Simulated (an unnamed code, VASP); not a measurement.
**One calculation of NaEuC4, two programs**

```
Na Eu C
1.0
    -2.91285    2.91285    2.90836
     2.91285   -2.91285    2.90836
     2.91285    2.91285   -2.90836
Na Eu C
1 1 4
Direct
  0.00000 0.00000 0.00000
  0.50000 0.50000 0.00000
  0.00000 0.61032 0.61032
  0.00000 0.38968 0.38968
  0.61032 0.00000 0.61032
  0.38968 0.00000 0.38968
```

Alike in both runs: task single point; functional PBE; k mesh 4 × 4 × 4; occupations gaussian, width 0.1 eV; collinear spin.

```csv
,VASP,unnamed code
version,VASP 6.6.1,unnamed code
potentials or method,"VASP PAW PBE potentials, release 64 (Na_pv, Eu, C)","scalar-relativistic, plane waves, PAW"
plane-wave cutoff (eV),520,420
valence electrons in the cell,40,42
```

VASP gave:

| Property | Result |
| --- | --- |
| gap on the k mesh at the Fermi level (eV) | none |
| pressure (GPa) | 2.3 |
| traceless stress, the component that is largest in VASP (GPa) | 4.68 |
| rms of the force components (eV/Å) | 0.480 |
| net moment per atom (μB) | 1.11 |
| size of the moment on the site where the two differ most (μB) | 6.55 |

**Question.** Which values does the unnamed code return?

**Answer.** gap on the k mesh at the Fermi level (eV): none; pressure (GPa): 2.2; traceless stress, the component that is largest in VASP (GPa): 4.65; rms of the force components (eV/Å): 0.522; net moment per atom (μB): 1.11; size of the moment on the site where the two differ most (μB): 6.72.

Site moments also hang on the region over which each program counts them. Atom by atom the forces differ by 0.042 eV/Å (rms over components). A gap of «none» marks a metal or a gap that the smearing closes. The functional is the same, so the differences come from potentials, cutoffs and numerics. VASP's potentials hold 40 valence electrons a cell and the unnamed code's 42, so a difference there can come from the potentials and not from the codes.

The k mesh is coarse, so the values compare programs but aren't converged. Neither program's run includes spin-orbit coupling.

Time and hardware:

|  | VASP | unnamed code |
| --- | --- | --- |
| wall time | not given | 10 s |
| run on | 1 core | 1 thread |
| processor | virtual AMD Turin | Arm Neoverse V2 |
| launch command | `mpirun -np 1 vasp_std > vasp.out` | `dft run input.yaml --threads 1 --pin off --max-ram 2560MiB --backend cpu --events-out ev --progress --plain --runs-dir out` |

Each time is that of a single run on a shared host, so it is rough. A time includes anything else that the run computed. The unnamed code was a development build. These times show the scale of the cost.
